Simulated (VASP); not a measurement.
# Na2HF in VASP: further runs

Na2HF is run at these levels: PBE; tasks: single point.

Program: VASP 6.6.1. These are calculated values, not measurements. Logs are shortened: lines on timing, memory, paths and dates and some standing lists are left out, and cuts for length are marked.

**1. The cell of the first run**

Symmetry: P-6m2, No. 187, hexagonal system. The conventional cell has a = 3.293 Å, b = 3.293 Å, c = 5.781 Å, α = 90.00°, β = 90.00°, γ = 120.00°. Within 3.1 Å of Na (site symmetry 3m) lie 3 F at 2.38 Å and 3 H at 2.40 Å and 2 Na at 2.85 to 2.93 Å. Within 3.2 Å of H (site symmetry -6m2) lie 6 Na at 2.40 Å. Within 3.1 Å of F (site symmetry -6m2) lie 6 Na at 2.38 Å.

**2. Single point, PBE**

Contents of INCAR:

```
SYSTEM = Na2HF
ALGO = Normal
EDIFF = 1E-6
ENCUT = 520
GGA = PE
ISIF = 2
ISMEAR = 0
LASPH = .True.
LCHARG = .True.
LELF = .True.
LREAL = .False.
LVHAR = .True.
LWAVE = .False.
NBANDS = 32
NELM = 60
PREC = Accurate
SIGMA = 0.1
```

Contents of KPOINTS:

```
k-points
0
Gamma
  4 4 4
  0 0 0
```

Contents of POSCAR:

```
Na2HF
1.0
    3.2934277718      0.0000000000      0.0000000000
    0.0000000001      5.7043842319      0.0000000000
    0.0000000000      0.0000000000      5.7808303234
Na H F
4 2 2
Direct
    0.5000000000      0.1666666667      0.2538019910
    1.0000000000      0.6666666667      0.2538019910
    0.5000000000      0.1666666667      0.7461980090
    1.0000000000      0.6666666667      0.7461980090
    0.5000000000      0.5000000000      0.0000000000
    1.0000000000      0.0000000000      0.0000000000
    1.0000000000      0.3333333333      0.5000000000
    0.5000000000      0.8333333333      0.5000000000
```

Potentials or basis: VASP PAW PBE potentials, release 64 (Na_pv, H, F).

On the command line:

```console
> cat potpaw_PBE.64/Na_pv/POTCAR potpaw_PBE.64/H/POTCAR potpaw_PBE.64/F/POTCAR > POTCAR
> mpirun -np 1 vasp_std > vasp.out
```

OUTCAR:

```text
SYSTEM = Na2HF
   EDIFF = 1E-6
   ENCUT = 520
   GGA = PE
   ISIF = 2
   ISMEAR = 0
   LASPH = .True.
   LREAL = .False.
   NELM = 60
   PREC = Accurate

 ion  position               nearest neighbor table
   1  0.500  0.167  0.254-
   2  0.000  0.667  0.254-
   3  0.500  0.167  0.746-
   4  0.000  0.667  0.746-
   5  0.500  0.500  0.000-
   6  0.000  0.000  0.000-
   7  0.000  0.333  0.500-
   8  0.500  0.833  0.500-

  LATTYP: Found a simple orthorhombic cell.
 ALAT       =     3.2934277718
 B/A-ratio  =     1.7320508076
 C/A-ratio  =     1.7552625179

  Lattice vectors:

 A1 = (   3.2934277718,   0.0000000000,   0.0000000000)
 A2 = (   0.0000000001,   5.7043842319,   0.0000000000)
 A3 = (   0.0000000000,   0.0000000000,   5.7808303234)

Analysis of symmetry for initial positions (statically):
=====================================================================
 Subroutine PRICEL returns following result:

  LATTYP: Found a hexagonal cell.
 ALAT       =     3.2934277718
 C/A-ratio  =     1.7552625179

  Lattice vectors:

 A1 = (  -3.2934277718,   0.0000000000,   0.0000000000)
 A2 = (   1.6467138858,  -2.8521921160,   0.0000000000)
 A3 = (   0.0000000000,   0.0000000000,   5.7808303234)

   2 primitive cells build up your supercell.

 Routine SETGRP: Setting up the symmetry group for a
 simple orthorhombic supercell.

 Subroutine GETGRP returns: Found  4 space group operations
 (whereof  4 operations were pure point group operations)
 out of a pool of  8 trial point group operations.

The static configuration has the point symmetry C_2v.

Analysis of symmetry for dynamics (positions and initial velocities):
=====================================================================
 Subroutine PRICEL returns following result:

  LATTYP: Found a hexagonal cell.
 ALAT       =     3.2934277718
 C/A-ratio  =     1.7552625179

  Lattice vectors:

 A1 = (  -3.2934277718,   0.0000000000,   0.0000000000)
 A2 = (   1.6467138858,  -2.8521921160,   0.0000000000)
 A3 = (   0.0000000000,   0.0000000000,   5.7808303234)

   2 primitive cells build up your supercell.

 Routine SETGRP: Setting up the symmetry group for a
 simple orthorhombic supercell.

 Subroutine GETGRP returns: Found  4 space group operations
 (whereof  4 operations were pure point group operations)
 out of a pool of  8 trial point group operations.

The dynamic configuration has the point symmetry C_2v.

 Subroutine INISYM returns: Found  4 space group operations
 (whereof  4 operations are pure point group operations),
 and found     2 'primitive' translations

----------------------------------------------------------------------------------------

                                     Primitive cell

  volume of cell :      54.3022

  direct lattice vectors                    reciprocal lattice vectors
    -3.293427772  0.000000000  0.000000000    -0.303635018 -0.175303759  0.000000000
     1.646713886 -2.852192116  0.000000000     0.000000000 -0.350607518  0.000000000
     0.000000000  0.000000000  5.780830323     0.000000000  0.000000000  0.172985530

  length of vectors
     3.293427772  3.293427772  5.780830323     0.350607518  0.350607518  0.172985530

  position of ions in fractional coordinates (direct lattice)
     0.333333333  0.666666667  0.253801991
     0.333333333  0.666666667  0.746198009
     0.000000000  0.000000000  0.000000000
     0.666666667  0.333333333  0.500000000

  ion indices of the primitive-cell ions
   primitive index   ion index
                 1           1
                 2           3
                 3           5
                 4           8

----------------------------------------------------------------------------------------

 KPOINTS: k-points

Automatic generation of k-mesh.
 Grid dimensions read from file:
 generate k-points for:    4    4    4

 Generating k-lattice:

  Cartesian coordinates                     Fractional coordinates (reciprocal lattice)
     0.075908754 -0.000000000  0.000000000     0.250000000  0.000000000  0.000000000
     0.000000000  0.043825940  0.000000000     0.000000000  0.250000000  0.000000000
     0.000000000  0.000000000  0.043246383     0.000000000  0.000000000  0.250000000

  Length of vectors
     0.075908754  0.043825940  0.043246383

  Shift w.r.t. Gamma in fractional coordinates (k-lattice)
     0.000000000  0.000000000  0.000000000

 Subroutine IBZKPT returns following result:
 ===========================================

 Found     27 irreducible k-points:

 Following reciprocal coordinates:
            Coordinates               Weight
  0.000000  0.000000  0.000000      1.000000
  0.250000  0.000000  0.000000      2.000000
  0.500000  0.000000  0.000000      1.000000
  0.000000  0.250000  0.000000      2.000000
  0.250000  0.250000  0.000000      4.000000
  0.500000  0.250000  0.000000      2.000000
[... 16 lines left out ...]
  0.250000  0.250000  0.500000      4.000000
  0.500000  0.250000  0.500000      2.000000
 [... further k-points ...]
   k-points           NKPTS =     27   k-points in BZ     NKDIM =     27   number of bands    NBANDS=     32
   number of dos      NEDOS =    301   number of ions     NIONS =      8
   total plane-waves  NPLWV =  48384
   dimension x,y,z NGX =    24 NGY =   42 NGZ =   48
   dimension x,y,z NGXF=    48 NGYF=   84 NGZF=   96
   ions per type =               4   2   2
   NGX,Y,Z   is equivalent  to a cutoff of  12.11, 12.24, 13.80 a.u.
   NGXF,Y,Z  is equivalent  to a cutoff of  24.23, 24.48, 27.61 a.u.
 SYSTEM =  Na2HF
   PREC   = accura    normal or accurate (medium, high low for compatibility)
   ISTART =      0    job   : 0-new  1-cont  2-samecut
   ICHARG =      2    charge: 1-file 2-atom 10-const
   ISPIN  =      1    spin polarized calculation?
   LNONCOLLINEAR =      F non collinear calculations
   LSORBIT =      F    spin-orbit coupling
   LASPH  =      T    aspherical Exc in radial PAW
   ENCUT  =  520.0 eV  38.22 Ry    6.18 a.u.   6.12 10.61 10.75*2*pi/ulx,y,z
   NELM   =     60;   NELMIN=  2; NELMDL= -5     # of ELM steps
   EDIFF  = 0.1E-05   stopping-criterion for ELM
   LREAL  =      F    real-space projection
   EDIFFG = 0.1E-04   stopping-criterion for IOM
   NSW    =      0    number of steps for IOM
   IBRION =     -1    ionic relax: 0-MD 1-quasi-New 2-CG
   NFREE  =      0    steps in history (QN), initial steepest desc. (CG)
   ISIF   =      2    stress and relaxation
   ISYM   =      2    0-nonsym 1-usesym 2-fastsym
   POTIM  = 0.5000    time-step for ionic-motion
   TEBEG  =    0.0;   TEEND  =   0.0 temperature during run
   PSTRESS=    0.0 pullay stress
   NELECT =      44.0000    total number of electrons
   NUPDOWN=      -1.0000    fix difference up-down
   EMIN   =  10.00;   EMAX   =-10.00  energy-range for DOS
   EFERMI =   0.00;   METHOD = LEGACY
   ISMEAR =     0;   SIGMA  =   0.10  broadening in eV -4-tet -1-fermi 0-gaus
   EFERMI_NEDOS =   21; number of points for ismear=-14 and -15
   IALGO  =     38    algorithm
   IMIX   =      4    mixing-type and parameters
     AMIX     =   0.40;   BMIX     =  1.00
     AMIX_MAG =   1.60;   BMIX_MAG =  1.00
  volume/ion in A,a.u.               =      13.58        91.61
  Fermi-wavevector in a.u.,A,eV,Ry     =   1.211370  2.289157 19.965412  1.467416
  Thomas-Fermi vector in A             =   2.346887
   LORBIT       =      0    0 simple, 1 ext, 2 COOP (PROOUT), +10 PAW based schemes
   GGA     = PE    functional components
   LHFCALC =     F    Hartree Fock is set to
   AEXX    =    0.0000 exact exchange contribution
   IVDW    =     0    specifies the selected vdW correction
   LEPSILON=     F    determine dielectric tensor
   LRPA    =     F    only Hartree local field effects (RPA)
 non-spin polarized calculation
 Gauss-broadening in eV      SIGMA  =   0.10
  energy-cutoff  :      520.00
  volume of cell :      108.60
 maximum number of plane-waves:      2948
   NGX = 13   NGY = 21   NGZ = 21

 number of electron      43.9999971 magnetization

 Free energy of the ion-electron system (eV)
  ---------------------------------------------------
  ext. energy  EPLUGINS =         0.00000000
  ---------------------------------------------------
  free energy    TOTEN  =       -26.92308928 eV

  energy without entropy =      -26.92308928  energy(sigma->0) =      -26.92308928

 E-fermi :   0.0778     XC(G=0):  -8.3184

 val. band max:       -0.3817132205   @ k =   0.2500   0.0000   0.0000
 cond. band min:       2.8773054728   @ k =   0.0000   0.0000   0.5000
 fundamental gap:      3.2590186933
 Fermi energy:         0.0777913518

 k-point     1 :       0.0000    0.0000    0.0000
  band No.  band energies     occupation
      1     -22.9390      2.00000
      2     -22.8477      2.00000
      3     -22.6283      2.00000
      4     -22.5593      2.00000
      5     -22.5130      2.00000
      6     -22.4886      2.00000
[... 24 lines left out ...]
     31      11.2874      0.00000
     32      12.1532      0.00000

 k-point     2 :       0.2500    0.0000    0.0000
  band No.  band energies     occupation
      1     -22.8932      2.00000
      2     -22.8161      2.00000
      3     -22.6297      2.00000
      4     -22.5615      2.00000
      5     -22.5553      2.00000
      6     -22.5419      2.00000
[... 24 lines left out ...]
     31      11.2466      0.00000
     32      11.3816      0.00000

 k-point     3 :       0.5000    0.0000    0.0000
  band No.  band energies     occupation
      1     -22.8293      2.00000
      2     -22.8293      2.00000
      3     -22.6238      2.00000
      4     -22.6238      2.00000
      5     -22.5421      2.00000
      6     -22.5421      2.00000
[... 24 lines left out ...]
     31      11.5113      0.00000
     32      11.5156      0.00000

 k-point     4 :       0.0000    0.2500    0.0000
  band No.  band energies     occupation
      1     -22.9217      2.00000
      2     -22.8541      2.00000
      3     -22.6196      2.00000
      4     -22.5458      2.00000
      5     -22.5189      2.00000
      6     -22.5094      2.00000
[... 24 lines left out ...]
     31      11.8310      0.00000
     32      12.3817      0.00000

 k-point     5 :       0.2500    0.2500    0.0000
  band No.  band energies     occupation
      1     -22.8829      2.00000
      2     -22.8294      2.00000
      3     -22.6238      2.00000
      4     -22.5793      2.00000
      5     -22.5421      2.00000
      6     -22.5413      2.00000
[... 584 lines left out ...]
     31      11.1485      0.00000
     32      11.1497      0.00000

 k-point    22 :       0.0000    0.2500    0.5000
  band No.  band energies     occupation
      1     -22.8644      2.00000
      2     -22.8291      2.00000
      3     -22.5605      2.00000
      4     -22.5513      2.00000
      5     -22.5349      2.00000
      6     -22.5213      2.00000
[... 24 lines left out ...]
     31      11.3972      0.00000
     32      12.1480      0.00000

 k-point    23 :       0.2500    0.2500    0.5000
  band No.  band energies     occupation
      1     -22.8403      2.00000
      2     -22.8121      2.00000
      3     -22.5554      2.00000
      4     -22.5475      2.00000
      5     -22.5356      2.00000
      6     -22.5299      2.00000
[... 24 lines left out ...]
     31      11.1470      0.00000
     32      11.1945      0.00000

 k-point    24 :       0.5000    0.2500    0.5000
  band No.  band energies     occupation
      1     -22.8209      2.00000
      2     -22.8209      2.00000
      3     -22.5667      2.00000
      4     -22.5667      2.00000
      5     -22.5501      2.00000
      6     -22.5501      2.00000
[... 24 lines left out ...]
     31      11.2073      0.00000
     32      11.2073      0.00000

 [... further k-points ...]

------------------------ aborting loop because EDIFF is reached ----------------------------------------

  FORCE on cell =-STRESS in cart. coord.  units (eV):
  Direction    XX          YY          ZZ          XY          YZ          ZX
  --------------------------------------------------------------------------------------
  -------------------------------------------------------------------------------------
  Total       -0.0607650     -0.0930811     -0.0907659     -0.0000000      0.0000000      0.0000000
  in kB       -0.8964310     -1.3731720     -1.3390170     -0.0000000      0.0000000      0.0000000
  external PRESSURE =      -1.2028733 kB  Pullay stress =       0.0000000 kB

 VOLUME and BASIS-vectors are now :
 -----------------------------------------------------------------------------
  energy-cutoff  :      520.00
  volume of cell :      108.60
      direct lattice vectors                 reciprocal lattice vectors
     3.293427772  0.000000000  0.000000000     0.303635018 -0.000000000  0.000000000
     0.000000000  5.704384232  0.000000000     0.000000000  0.175303759  0.000000000
     0.000000000  0.000000000  5.780830323     0.000000000  0.000000000  0.172985530

 POSITION                                       TOTAL-FORCE (eV/Angst)
 -----------------------------------------------------------------------------------
      1.64671      0.95073      1.46719        -0.000000     -0.000131     -0.004033
      0.00000      3.80292      1.46719        -0.000000     -0.000131     -0.004033
      1.64671      0.95073      4.31364        -0.000000     -0.000131      0.004033
      0.00000      3.80292      4.31364        -0.000000     -0.000131      0.004033
      1.64671      2.85219      0.00000         0.000000      0.000243      0.000000
      0.00000      0.00000      0.00000         0.000000      0.000243      0.000000
      0.00000      1.90146      2.89042         0.000000      0.000019      0.000000
      1.64671      4.75365      2.89042         0.000000      0.000019     -0.000000
 -----------------------------------------------------------------------------------
    total drift:                               -0.000000     -0.000017      0.000000

  FREE ENERGIE OF THE ION-ELECTRON SYSTEM (eV)
  ---------------------------------------------------
  free  energy   TOTEN  =       -26.9230892786 eV

  energy  without entropy=      -26.9230892786  energy(sigma->0) =      -26.92308928
```

It took 32 s on 1 thread of Intel Xeon 6975P-C (Granite Rapids), shared host; peak memory 0.24 GiB.

Results:

```yaml
Free_energy: -26.9231 eV
Pressure: -0.1 GPa
Largest_force: 0.004 eV/Å
Band_gap_on_the_k_mesh: 3.26 eV
```

Forces on the atoms (eV/Å):
```
Na   0.000  0.000 -0.004
Na   0.000  0.000 -0.004
Na   0.000  0.000  0.004
Na   0.000  0.000  0.004
H    0.000  0.000  0.000
H    0.000  0.000  0.000
F    0.000  0.000  0.000
F    0.000  0.000  0.000
```

Levels at points of the mesh, in eV from the valence-band top:
```tsv
k point	band 20	band 21	band 22	band 23	band 24	band 25
(0.00, 0.00, 0.00)	-2.80	-2.58	-0.27	4.76	5.37	5.72
(0.50, 0.00, 0.00)	-3.25	-0.35	-0.35	5.76	5.76	7.89
(0.00, 0.50, 0.00)	-2.90	-1.59	-1.59	6.48	6.48	6.49
(0.50, 0.50, 0.00)	-3.00	-0.27	-0.27	4.76	4.76	8.03
(0.00, 0.00, 0.50)	-2.79	-1.87	-0.30	3.26	5.09	7.19
(0.50, 0.00, 0.50)	-3.24	-0.35	-0.35	6.12	6.12	6.86
(0.00, 0.50, 0.50)	-2.90	-1.34	-1.34	4.72	4.72	7.90
(0.50, 0.50, 0.50)	-3.00	-0.30	-0.30	5.09	5.09	7.19
```

Caveat: the k points lie up to 0.48 Å⁻¹ apart. PBE gaps usually lie below the measured ones, often by a third to a half.

(Part 1 of 2 ends here.)
